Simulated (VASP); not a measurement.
# RuC4 (Im-3m) in VASP: single point with PBE

Aim: the single point of RuC4 with PBE.

Program: VASP 6.6.1. These are calculated values, not measurements. Logs are shortened: lines on timing, memory, paths and dates and some standing lists are left out, and cuts for length are marked.

### Step 1. The cell of the first run

The structure is cubic, space group Im-3m (No. 229). Conventional cell: a = 4.680 Å, b = 4.680 Å, c = 4.680 Å, α = 90.00°, β = 90.00°, γ = 90.00°. Within 2.7 Å of Ru (site symmetry m-3m) lie 8 C at 2.03 Å. Within 2.7 Å of C (site symmetry -3m) lie 2 Ru at 2.03 Å and 6 C at 2.34 Å.

The cell was generated, and may not be a known phase.

### Step 2. Single point, PBE

INCAR

```
PREC     = Accurate       # precision mode
ENCUT    = 600            # plane-wave cutoff, eV
EDIFF    = 1E-6           # SCF threshold, eV
ISMEAR   = 0              # smearing method
SIGMA    = 0.1            # smearing width, eV
LREAL    = F              # projectors in reciprocal space
LASPH    = T              # aspherical terms in the spheres
NELM     = 120            # most SCF steps
ALGO     = Normal         # electronic algorithm
ISIF     = 2              # what is computed and relaxed
LWAVE    = F              # write WAVECAR
LCHARG   = T              # write CHGCAR
GGA      = PE             # functional
LELF     = T              # ELF
LVHAR    = T            
NBANDS   = 23             # bands
GGA_COMPAT= F
```

KPOINTS

```
Automatic mesh
0
Gamma
  6 6 6
```

POSCAR

```
RuC4
1.0
   -2.3399606186      2.3399606186      2.3399606186
    2.3399606186     -2.3399606186      2.3399606186
    2.3399606186      2.3399606186     -2.3399606186
Ru C
1 4
Direct
    0.0000000000      0.0000000000      0.0000000000
    0.5000000000      0.5000000000      0.5000000000
    0.0000000000      0.0000000000      0.5000000000
    0.0000000000      0.5000000000      0.0000000000
    0.5000000000      0.0000000000      0.0000000000
```

Potentials or basis: VASP PAW PBE potentials, release 64 (Ru_pv, C).

On the command line:

```bash
> cat potpaw_PBE.64/Ru_pv/POTCAR potpaw_PBE.64/C/POTCAR > POTCAR
> mpirun -np 1 vasp_std > vasp.out
```

OUTCAR:

```text
PREC = Accurate
   ENCUT = 600
   EDIFF = 1E-6
   ISMEAR = 0
   LREAL = F
   LASPH = T
   NELM = 120
   ISIF = 2
   GGA = PE

 ion  position               nearest neighbor table
   1  0.000  0.000  0.000-   2 2.03   3 2.03   4 2.03   5 2.03   3 2.03   4 2.03   5 2.03   2 2.03

   2  0.500  0.500  0.500-   1 2.03   1 2.03
   3  0.000  0.000  0.500-   1 2.03   1 2.03
   4  0.000  0.500  0.000-   1 2.03   1 2.03
   5  0.500  0.000  0.000-   1 2.03   1 2.03

  LATTYP: Found a body centered cubic cell.
 ALAT       =     4.6799212372

  Lattice vectors:

 A1 = (  -2.3399606186,   2.3399606186,   2.3399606186)
 A2 = (   2.3399606186,  -2.3399606186,   2.3399606186)
 A3 = (   2.3399606186,   2.3399606186,  -2.3399606186)

Analysis of symmetry for initial positions (statically):
=====================================================================
 Subroutine PRICEL returns:
 Original cell was already a primitive cell.

 Routine SETGRP: Setting up the symmetry group for a
 body centered cubic supercell.

 Subroutine GETGRP returns: Found 48 space group operations
 (whereof 48 operations were pure point group operations)
 out of a pool of 48 trial point group operations.

The static configuration has the point symmetry O_h .

Analysis of symmetry for dynamics (positions and initial velocities):
=====================================================================
 Subroutine PRICEL returns:
 Original cell was already a primitive cell.

 Routine SETGRP: Setting up the symmetry group for a
 body centered cubic supercell.

 Subroutine GETGRP returns: Found 48 space group operations
 (whereof 48 operations were pure point group operations)
 out of a pool of 48 trial point group operations.

The dynamic configuration has the point symmetry O_h .

 Subroutine INISYM returns: Found 48 space group operations
 (whereof 48 operations are pure point group operations),
 and found     1 'primitive' translations

----------------------------------------------------------------------------------------

                                     Primitive cell

  volume of cell :      51.2490

  direct lattice vectors                    reciprocal lattice vectors
    -2.339960619  2.339960619  2.339960619     0.000000000  0.213678810  0.213678810
     2.339960619 -2.339960619  2.339960619     0.213678810  0.000000000  0.213678810
     2.339960619  2.339960619 -2.339960619     0.213678810  0.213678810  0.000000000

  length of vectors
     4.052930679  4.052930679  4.052930679     0.302187471  0.302187471  0.302187471

  position of ions in fractional coordinates (direct lattice)
     0.000000000  0.000000000  0.000000000
     0.500000000  0.500000000  0.500000000
     0.000000000  0.000000000  0.500000000
     0.000000000  0.500000000  0.000000000
     0.500000000  0.000000000  0.000000000

  ion indices of the primitive-cell ions
   primitive index   ion index
                 1           1
                 2           2
                 3           3
                 4           4
                 5           5

----------------------------------------------------------------------------------------

 KPOINTS: Automatic mesh

Automatic generation of k-mesh.
 Grid dimensions read from file:
 generate k-points for:    6    6    6

 Generating k-lattice:

  Cartesian coordinates                     Fractional coordinates (reciprocal lattice)
     0.000000000  0.035613135  0.035613135     0.166666667  0.000000000  0.000000000
     0.035613135  0.000000000  0.035613135     0.000000000  0.166666667  0.000000000
     0.035613135  0.035613135  0.000000000     0.000000000  0.000000000  0.166666667

  Length of vectors
     0.050364578  0.050364578  0.050364578

  Shift w.r.t. Gamma in fractional coordinates (k-lattice)
     0.000000000  0.000000000  0.000000000

 Subroutine IBZKPT returns following result:
 ===========================================

 Found     16 irreducible k-points:

 Following reciprocal coordinates:
            Coordinates               Weight
  0.000000  0.000000  0.000000      1.000000
  0.166667  0.000000  0.000000     12.000000
  0.333333  0.000000  0.000000     12.000000
  0.500000  0.000000  0.000000      6.000000
  0.166667  0.166667  0.000000     24.000000
  0.333333  0.166667  0.000000     48.000000
[... 8 lines left out ...]
  0.500000  0.500000  0.333333     12.000000
  0.500000  0.500000  0.500000      1.000000
   k-points           NKPTS =     16   k-points in BZ     NKDIM =     16   number of bands    NBANDS=     23
   number of dos      NEDOS =    301   number of ions     NIONS =      5
   total plane-waves  NPLWV =  32768
   dimension x,y,z NGX =    32 NGY =   32 NGZ =   32
   dimension x,y,z NGXF=    64 NGYF=   64 NGZF=   64
   ions per type =               1   4
   NGX,Y,Z   is equivalent  to a cutoff of  13.13, 13.13, 13.13 a.u.
   NGXF,Y,Z  is equivalent  to a cutoff of  26.25, 26.25, 26.25 a.u.
 SYSTEM =  unknown system
   PREC   = accura    normal or accurate (medium, high low for compatibility)
   ISTART =      0    job   : 0-new  1-cont  2-samecut
   ICHARG =      2    charge: 1-file 2-atom 10-const
   ISPIN  =      1    spin polarized calculation?
   LNONCOLLINEAR =      F non collinear calculations
   LSORBIT =      F    spin-orbit coupling
   LASPH  =      T    aspherical Exc in radial PAW
   ENCUT  =  600.0 eV  44.10 Ry    6.64 a.u.   8.09  8.09  8.09*2*pi/ulx,y,z
   NELM   =    120;   NELMIN=  2; NELMDL= -5     # of ELM steps
   EDIFF  = 0.1E-05   stopping-criterion for ELM
   LREAL  =      F    real-space projection
   EDIFFG = 0.1E-04   stopping-criterion for IOM
   NSW    =      0    number of steps for IOM
   IBRION =     -1    ionic relax: 0-MD 1-quasi-New 2-CG
   NFREE  =      0    steps in history (QN), initial steepest desc. (CG)
   ISIF   =      2    stress and relaxation
   ISYM   =      2    0-nonsym 1-usesym 2-fastsym
   POTIM  = 0.5000    time-step for ionic-motion
   TEBEG  =    0.0;   TEEND  =   0.0 temperature during run
   PSTRESS=    0.0 pullay stress
   NELECT =      30.0000    total number of electrons
   NUPDOWN=      -1.0000    fix difference up-down
   EMIN   =  10.00;   EMAX   =-10.00  energy-range for DOS
   EFERMI =   0.00;   METHOD = LEGACY
   ISMEAR =     0;   SIGMA  =   0.10  broadening in eV -4-tet -1-fermi 0-gaus
   EFERMI_NEDOS =   21; number of points for ismear=-14 and -15
   IALGO  =     38    algorithm
   IMIX   =      4    mixing-type and parameters
     AMIX     =   0.40;   BMIX     =  1.00
     AMIX_MAG =   1.60;   BMIX_MAG =  1.00
  volume/ion in A,a.u.               =      10.25        69.17
  Fermi-wavevector in a.u.,A,eV,Ry     =   1.369473  2.587928 25.517120  1.875455
  Thomas-Fermi vector in A             =   2.495345
   LORBIT       =      0    0 simple, 1 ext, 2 COOP (PROOUT), +10 PAW based schemes
   GGA     = PE    functional components
   LHFCALC =     F    Hartree Fock is set to
   AEXX    =    0.0000 exact exchange contribution
   IVDW    =     0    specifies the selected vdW correction
   LEPSILON=     F    determine dielectric tensor
   LRPA    =     F    only Hartree local field effects (RPA)
 non-spin polarized calculation
 Gauss-broadening in eV      SIGMA  =   0.10
  energy-cutoff  :      600.00
  volume of cell :       51.25
 maximum number of plane-waves:      1724
   NGX = 17   NGY = 17   NGZ = 17

 number of electron      30.0000005 magnetization

 Free energy of the ion-electron system (eV)
  ---------------------------------------------------
  ext. energy  EPLUGINS =         0.00000000
  ---------------------------------------------------
  free energy    TOTEN  =       -31.23298984 eV

  energy without entropy =      -31.20532357  energy(sigma->0) =      -31.21915670

 E-fermi :   6.8490     XC(G=0): -11.7673

 val. band max:        6.8408243193   @ k =   0.3333   0.1667   0.0000
 cond. band min:       6.9298085551   @ k =   0.3333   0.1667   0.0000
 fundamental gap:      0.0889842358
 Fermi energy:         6.8489752930

 k-point     1 :       0.0000    0.0000    0.0000
  band No.  band energies     occupation
      1     -37.8886      2.00000
      2     -37.8886      2.00000
      3     -37.8886      2.00000
      4      -8.1133      2.00000
      5      -3.2087      2.00000
      6      -3.2087      2.00000
[... 15 lines left out ...]
     22      10.1721      0.00000
     23      12.4440      0.00000

 k-point     2 :       0.1667    0.0000    0.0000
  band No.  band energies     occupation
      1     -37.8898      2.00000
      2     -37.8889      2.00000
      3     -37.8884      2.00000
      4      -7.7880      2.00000
      5      -3.4400      2.00000
      6      -3.4158      2.00000
[... 15 lines left out ...]
     22      11.7030      0.00000
     23      11.8992      0.00000

 k-point     3 :       0.3333    0.0000    0.0000
  band No.  band energies     occupation
      1     -37.8920      2.00000
      2     -37.8895      2.00000
      3     -37.8880      2.00000
      4      -6.8876      2.00000
      5      -4.1600      2.00000
      6      -3.7685      2.00000
[... 15 lines left out ...]
     22      10.6249      0.00000
     23      11.4125      0.00000
[... 287 lines left out ...]
 k-point    15 :       0.5000    0.5000    0.3333
  band No.  band energies     occupation
      1     -37.8916      2.00000
      2     -37.8907      2.00000
      3     -37.8903      2.00000
      4      -4.6831      2.00000
      5      -4.2955      2.00000
      6      -3.9186      2.00000
[... 15 lines left out ...]
     22      13.9685      0.00000
     23      14.2434      0.00000

 k-point    16 :       0.5000    0.5000    0.5000
  band No.  band energies     occupation
      1     -37.8910      2.00000
      2     -37.8910      2.00000
      3     -37.8910      2.00000
      4      -3.9149      2.00000
      5      -3.9149      2.00000
      6      -3.9149      2.00000
[... 15 lines left out ...]
     22      15.2138      0.00000
     23      15.2138      0.00000

------------------------ aborting loop because EDIFF is reached ----------------------------------------

  FORCE on cell =-STRESS in cart. coord.  units (eV):
  Direction    XX          YY          ZZ          XY          YZ          ZX
  --------------------------------------------------------------------------------------
  -------------------------------------------------------------------------------------
  Total       -0.0223700     -0.0223700     -0.0223700      0.0000000     -0.0000000      0.0000000
  in kB       -0.6993438     -0.6993438     -0.6993438      0.0000000     -0.0000000      0.0000000
  external PRESSURE =      -0.6993438 kB  Pullay stress =       0.0000000 kB

 VOLUME and BASIS-vectors are now :
 -----------------------------------------------------------------------------
  energy-cutoff  :      600.00
  volume of cell :       51.25
      direct lattice vectors                 reciprocal lattice vectors
    -2.339960619  2.339960619  2.339960619     0.000000000  0.213678810  0.213678810
     2.339960619 -2.339960619  2.339960619     0.213678810  0.000000000  0.213678810
     2.339960619  2.339960619 -2.339960619     0.213678810  0.213678810  0.000000000

 POSITION                                       TOTAL-FORCE (eV/Angst)
 -----------------------------------------------------------------------------------
      0.00000      0.00000      0.00000        -0.000000      0.000000     -0.000000
      1.16998      1.16998      1.16998         0.000000     -0.000000      0.000000
      1.16998      1.16998     -1.16998        -0.000000      0.000000     -0.000000
      1.16998     -1.16998      1.16998         0.000000     -0.000000      0.000000
     -1.16998      1.16998      1.16998         0.000000      0.000000     -0.000000
 -----------------------------------------------------------------------------------
    total drift:                               -0.000000     -0.000000      0.000000

  FREE ENERGIE OF THE ION-ELECTRON SYSTEM (eV)
  ---------------------------------------------------
  free  energy   TOTEN  =       -31.2329898359 eV

  energy  without entropy=      -31.2053235707  energy(sigma->0) =      -31.21915670
```

Run time: 16 s. Hardware: 1 thread of Intel Xeon (Emerald Rapids), shared host; peak memory 0.18 GiB.

Results:

| Property | Result |
| --- | --- |
| Free energy | -31.2330 eV |
| Pressure | -0.1 GPa |
| Band gap on the k mesh | zero (bands 15 and 16 overlap by 1.10 eV) |

The gap in the log of VASP goes by the Fermi energy; the results here count the filled bands.